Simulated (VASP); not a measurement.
# CaTa3 (Pm-3m) in VASP: further runs

CaTa3 is run at these levels: PBE; tasks: single point, relaxation of cell and atoms.

Everything below comes from runs of VASP 6.6.1. Logs are shortened: lines on timing, memory, paths and dates and some standing lists are left out, and cuts for length are marked.

**1. The cell of the first run**

Symmetry: Pm-3m, No. 221, cubic system. Conventional cell: a = 4.349 Å, b = 4.349 Å, c = 4.349 Å, α = 90.00°, β = 90.00°, γ = 90.00°. Ca (site symmetry m-3m) has 12 Ta at 3.07 Å within 4.0 Å. Within 4.0 Å of Ta (site symmetry 4/mmm) lie 4 Ca at 3.07 Å and 8 Ta at 3.07 Å.

**2. Single point, PBE**

Input file INCAR:

```
SYSTEM = CaTa3
ALGO = Fast
EDIFF = 1E-6
ENCUT = 520
GGA = PE
ISIF = 2
ISMEAR = 0
LASPH = .True.
LCHARG = .False.
LREAL = .False.
LWAVE = .False.
NBANDS = 30
NELM = 60
PREC = Accurate
SIGMA = 0.1
```

Input file KPOINTS:

```
k-points
0
Gamma
  10 10 10
  0 0 0
```

Input file POSCAR:

```
CaTa3
1.0
    4.3486992829      0.0000000000      0.0000000000
    0.0000000000      4.3486992829      0.0000000000
    0.0000000000      0.0000000000      4.3486992829
Ca Ta
1 3
Direct
    0.0000000000      0.0000000000      0.0000000000
    0.0000000000      0.5000000000      0.5000000000
    0.5000000000      0.0000000000      0.5000000000
    0.5000000000      0.5000000000      0.0000000000
```

Potentials or basis: VASP PAW PBE potentials, release 64 (Ca_sv, Ta_pv).

On the command line:

```console
cat potpaw_PBE.64/Ca_sv/POTCAR potpaw_PBE.64/Ta_pv/POTCAR > POTCAR
mpirun -np 1 vasp_std > vasp.out
```

OUTCAR:

```text
SYSTEM = CaTa3
   EDIFF = 1E-6
   ENCUT = 520
   GGA = PE
   ISIF = 2
   ISMEAR = 0
   LASPH = .True.
   LREAL = .False.
   NELM = 60
   PREC = Accurate

 ion  position               nearest neighbor table
   1  0.000  0.000  0.000-   2 3.07   3 3.07   4 3.07   2 3.07   3 3.07   2 3.07   4 3.07   2 3.07
                             3 3.07   4 3.07   3 3.07   4 3.07
   2  0.000  0.500  0.500-   1 3.07   3 3.07   4 3.07   1 3.07   4 3.07   1 3.07   3 3.07   1 3.07
                             3 3.07   4 3.07   4 3.07   3 3.07
   3  0.500  0.000  0.500-   1 3.07   2 3.07   4 3.07   1 3.07   4 3.07   2 3.07   4 3.07   4 3.07
                             1 3.07   2 3.07   1 3.07   2 3.07
   4  0.500  0.500  0.000-   1 3.07   2 3.07   3 3.07   2 3.07   3 3.07   1 3.07   3 3.07   3 3.07
                             1 3.07   2 3.07   2 3.07   1 3.07

  LATTYP: Found a simple cubic cell.
 ALAT       =     4.3486992829

  Lattice vectors:

 A1 = (   4.3486992829,   0.0000000000,   0.0000000000)
 A2 = (   0.0000000000,   4.3486992829,   0.0000000000)
 A3 = (   0.0000000000,   0.0000000000,   4.3486992829)

Analysis of symmetry for initial positions (statically):
=====================================================================
 Subroutine PRICEL returns:
 Original cell was already a primitive cell.

 Routine SETGRP: Setting up the symmetry group for a
 simple cubic supercell.

 Subroutine GETGRP returns: Found 48 space group operations
 (whereof 48 operations were pure point group operations)
 out of a pool of 48 trial point group operations.

The static configuration has the point symmetry O_h .

Analysis of symmetry for dynamics (positions and initial velocities):
=====================================================================
 Subroutine PRICEL returns:
 Original cell was already a primitive cell.

 Routine SETGRP: Setting up the symmetry group for a
 simple cubic supercell.

 Subroutine GETGRP returns: Found 48 space group operations
 (whereof 48 operations were pure point group operations)
 out of a pool of 48 trial point group operations.

The dynamic configuration has the point symmetry O_h .

 Subroutine INISYM returns: Found 48 space group operations
 (whereof 48 operations are pure point group operations),
 and found     1 'primitive' translations

----------------------------------------------------------------------------------------

                                     Primitive cell

  volume of cell :      82.2391

  direct lattice vectors                    reciprocal lattice vectors
     4.348699283  0.000000000  0.000000000     0.229953817  0.000000000  0.000000000
     0.000000000  4.348699283  0.000000000     0.000000000  0.229953817  0.000000000
     0.000000000  0.000000000  4.348699283     0.000000000  0.000000000  0.229953817

  length of vectors
     4.348699283  4.348699283  4.348699283     0.229953817  0.229953817  0.229953817

  position of ions in fractional coordinates (direct lattice)
     0.000000000  0.000000000  0.000000000
     0.000000000  0.500000000  0.500000000
     0.500000000  0.000000000  0.500000000
     0.500000000  0.500000000  0.000000000

  ion indices of the primitive-cell ions
   primitive index   ion index
                 1           1
                 2           2
                 3           3
                 4           4

----------------------------------------------------------------------------------------

 KPOINTS: k-points

Automatic generation of k-mesh.
 Grid dimensions read from file:
 generate k-points for:   10   10   10

 Generating k-lattice:

  Cartesian coordinates                     Fractional coordinates (reciprocal lattice)
     0.022995382  0.000000000  0.000000000     0.100000000  0.000000000  0.000000000
     0.000000000  0.022995382  0.000000000     0.000000000  0.100000000  0.000000000
     0.000000000  0.000000000  0.022995382     0.000000000  0.000000000  0.100000000

  Length of vectors
     0.022995382  0.022995382  0.022995382

  Shift w.r.t. Gamma in fractional coordinates (k-lattice)
     0.000000000  0.000000000  0.000000000

 Subroutine IBZKPT returns following result:
 ===========================================

 Found     56 irreducible k-points:

 Following reciprocal coordinates:
            Coordinates               Weight
  0.000000  0.000000  0.000000      1.000000
  0.100000  0.000000  0.000000      6.000000
  0.200000  0.000000  0.000000      6.000000
  0.300000  0.000000  0.000000      6.000000
  0.400000  0.000000  0.000000      6.000000
  0.500000  0.000000  0.000000      3.000000
[... 16 lines left out ...]
  0.200000  0.100000  0.100000     24.000000
  0.300000  0.100000  0.100000     24.000000
 [... further k-points ...]
   k-points           NKPTS =     56   k-points in BZ     NKDIM =     56   number of bands    NBANDS=     30
   number of dos      NEDOS =    301   number of ions     NIONS =      4
   total plane-waves  NPLWV =  32768
   dimension x,y,z NGX =    32 NGY =   32 NGZ =   32
   dimension x,y,z NGXF=    64 NGYF=   64 NGZF=   64
   ions per type =               1   3
   NGX,Y,Z   is equivalent  to a cutoff of  12.23, 12.23, 12.23 a.u.
   NGXF,Y,Z  is equivalent  to a cutoff of  24.47, 24.47, 24.47 a.u.
 SYSTEM =  CaTa3
   PREC   = accura    normal or accurate (medium, high low for compatibility)
   ISTART =      0    job   : 0-new  1-cont  2-samecut
   ICHARG =      2    charge: 1-file 2-atom 10-const
   ISPIN  =      1    spin polarized calculation?
   LNONCOLLINEAR =      F non collinear calculations
   LSORBIT =      F    spin-orbit coupling
   LASPH  =      T    aspherical Exc in radial PAW
   ENCUT  =  520.0 eV  38.22 Ry    6.18 a.u.   8.09  8.09  8.09*2*pi/ulx,y,z
   NELM   =     60;   NELMIN=  2; NELMDL= -5     # of ELM steps
   EDIFF  = 0.1E-05   stopping-criterion for ELM
   LREAL  =      F    real-space projection
   EDIFFG = 0.1E-04   stopping-criterion for IOM
   NSW    =      0    number of steps for IOM
   IBRION =     -1    ionic relax: 0-MD 1-quasi-New 2-CG
   NFREE  =      0    steps in history (QN), initial steepest desc. (CG)
   ISIF   =      2    stress and relaxation
   ISYM   =      2    0-nonsym 1-usesym 2-fastsym
   POTIM  = 0.5000    time-step for ionic-motion
   TEBEG  =    0.0;   TEEND  =   0.0 temperature during run
   PSTRESS=    0.0 pullay stress
   NELECT =      43.0000    total number of electrons
   NUPDOWN=      -1.0000    fix difference up-down
   EMIN   =  10.00;   EMAX   =-10.00  energy-range for DOS
   EFERMI =   0.00;   METHOD = LEGACY
   ISMEAR =     0;   SIGMA  =   0.10  broadening in eV -4-tet -1-fermi 0-gaus
   EFERMI_NEDOS =   21; number of points for ismear=-14 and -15
   IALGO  =     68    algorithm
   IMIX   =      4    mixing-type and parameters
     AMIX     =   0.40;   BMIX     =  1.00
     AMIX_MAG =   1.60;   BMIX_MAG =  1.00
  volume/ion in A,a.u.               =      20.56       138.74
  Fermi-wavevector in a.u.,A,eV,Ry     =   1.318879  2.492320 23.666541  1.739442
  Thomas-Fermi vector in A             =   2.448817
   LORBIT       =      0    0 simple, 1 ext, 2 COOP (PROOUT), +10 PAW based schemes
   GGA     = PE    functional components
   LHFCALC =     F    Hartree Fock is set to
   AEXX    =    0.0000 exact exchange contribution
   IVDW    =     0    specifies the selected vdW correction
   LEPSILON=     F    determine dielectric tensor
   LRPA    =     F    only Hartree local field effects (RPA)
 non-spin polarized calculation
 RMM-DIIS sequential band-by-band and
 Gauss-broadening in eV      SIGMA  =   0.10
  energy-cutoff  :      520.00
  volume of cell :       82.24
 maximum number of plane-waves:      2272
   NGX = 17   NGY = 17   NGZ = 17

 number of electron      43.0000019 magnetization

 Free energy of the ion-electron system (eV)
  ---------------------------------------------------
  ext. energy  EPLUGINS =         0.00000000
  ---------------------------------------------------
  free energy    TOTEN  =       -34.12629559 eV

  energy without entropy =      -34.08890934  energy(sigma->0) =      -34.10760247

 E-fermi :   4.8263     XC(G=0): -11.5541

 val. band max:        4.8234664625   @ k =   0.4000   0.0000   0.0000
 cond. band min:       4.8276140343   @ k =   0.3000   0.3000   0.2000
 fundamental gap:      0.0041475718
 Fermi energy:         4.8262596289

 k-point     1 :       0.0000    0.0000    0.0000
  band No.  band energies     occupation
      1     -34.4420      2.00000
      2     -29.6759      2.00000
      3     -29.6759      2.00000
      4     -29.6759      2.00000
      5     -29.3926      2.00000
      6     -29.3926      2.00000
[... 22 lines left out ...]
     29       9.8710      0.00000
     30      11.6834      0.00000

 k-point     2 :       0.1000    0.0000    0.0000
  band No.  band energies     occupation
      1     -34.4423      2.00000
      2     -29.6688      2.00000
      3     -29.6688      2.00000
      4     -29.6645      2.00000
      5     -29.3948      2.00000
      6     -29.3948      2.00000
[... 22 lines left out ...]
     29       9.6454      0.00000
     30      11.4665      0.00000

 k-point     3 :       0.2000    0.0000    0.0000
  band No.  band energies     occupation
      1     -34.4432      2.00000
      2     -29.6490      2.00000
      3     -29.6490      2.00000
      4     -29.6314      2.00000
      5     -29.4018      2.00000
      6     -29.4018      2.00000
[... 22 lines left out ...]
     29       9.0283      0.00000
     30      10.9105      0.00000

 k-point     4 :       0.3000    0.0000    0.0000
  band No.  band energies     occupation
      1     -34.4444      2.00000
      2     -29.6206      2.00000
      3     -29.6206      2.00000
      4     -29.5802      2.00000
      5     -29.4141      2.00000
      6     -29.4141      2.00000
[... 22 lines left out ...]
     29       8.7908      0.00000
     30      10.1487      0.00000

 k-point     5 :       0.4000    0.0000    0.0000
  band No.  band energies     occupation
      1     -34.4453      2.00000
      2     -29.5921      2.00000
      3     -29.5921      2.00000
      4     -29.5188      2.00000
      5     -29.4294      2.00000
      6     -29.4294      2.00000
[... 22 lines left out ...]
     29       9.2779      0.00000
     30       9.7464      0.00000
[... 526 lines left out ...]
     29       7.6370      0.00000
     30       9.9220      0.00000

 k-point    22 :       0.1000    0.1000    0.1000
  band No.  band energies     occupation
      1     -34.4429      2.00000
      2     -29.6775      2.00000
      3     -29.6387      2.00000
      4     -29.6387      2.00000
      5     -29.4078      2.00000
      6     -29.4078      2.00000
[... 22 lines left out ...]
     29       9.1284      0.00000
     30      11.0997      0.00000

 k-point    23 :       0.2000    0.1000    0.1000
  band No.  band energies     occupation
      1     -34.4436      2.00000
      2     -29.6703      2.00000
      3     -29.6205      2.00000
      4     -29.5994      2.00000
      5     -29.4265      2.00000
      6     -29.4114      2.00000
[... 22 lines left out ...]
     29       8.6067      0.00000
     30      10.6791      0.00000

 k-point    24 :       0.3000    0.1000    0.1000
  band No.  band energies     occupation
      1     -34.4444      2.00000
      2     -29.6481      2.00000
      3     -29.5931      2.00000
      4     -29.5558      2.00000
      5     -29.4494      2.00000
      6     -29.4174      2.00000
[... 22 lines left out ...]
     29       8.3153      0.00000
     30      10.0560      0.00000

 [... further k-points ...]

------------------------ aborting loop because EDIFF is reached ----------------------------------------

  FORCE on cell =-STRESS in cart. coord.  units (eV):
  Direction    XX          YY          ZZ          XY          YZ          ZX
  --------------------------------------------------------------------------------------
  -------------------------------------------------------------------------------------
  Total        0.0385530      0.0385530      0.0385530     -0.0000000     -0.0000000     -0.0000000
  in kB        0.7510872      0.7510872      0.7510872     -0.0000000     -0.0000000     -0.0000000
  external PRESSURE =       0.7510872 kB  Pullay stress =       0.0000000 kB

 VOLUME and BASIS-vectors are now :
 -----------------------------------------------------------------------------
  energy-cutoff  :      520.00
  volume of cell :       82.24
      direct lattice vectors                 reciprocal lattice vectors
     4.348699283  0.000000000  0.000000000     0.229953817  0.000000000  0.000000000
     0.000000000  4.348699283  0.000000000     0.000000000  0.229953817  0.000000000
     0.000000000  0.000000000  4.348699283     0.000000000  0.000000000  0.229953817

 POSITION                                       TOTAL-FORCE (eV/Angst)
 -----------------------------------------------------------------------------------
      0.00000      0.00000      0.00000         0.000000      0.000000      0.000000
      0.00000      2.17435      2.17435         0.000000      0.000000      0.000000
      2.17435      0.00000      2.17435         0.000000      0.000000      0.000000
      2.17435      2.17435      0.00000         0.000000      0.000000      0.000000
 -----------------------------------------------------------------------------------
    total drift:                                0.000000     -0.000000     -0.000000

  FREE ENERGIE OF THE ION-ELECTRON SYSTEM (eV)
  ---------------------------------------------------
  free  energy   TOTEN  =       -34.1262955863 eV

  energy  without entropy=      -34.0889093450  energy(sigma->0) =      -34.10760247
```

Run time: 47 s. Hardware: 1 thread of Intel Xeon 6975P-C (Granite Rapids), shared host; peak memory 0.26 GiB.

Results:

```
Free energy            : -34.1263 eV
Pressure               : 0.1 GPa
Band gap on the k mesh : zero (an odd number of electrons rules out a gap without spin polarisation)
```

Caveat: spin-orbit coupling is left out, which moves the levels of the heavy elements.

(Continued in part 2 of 2.)
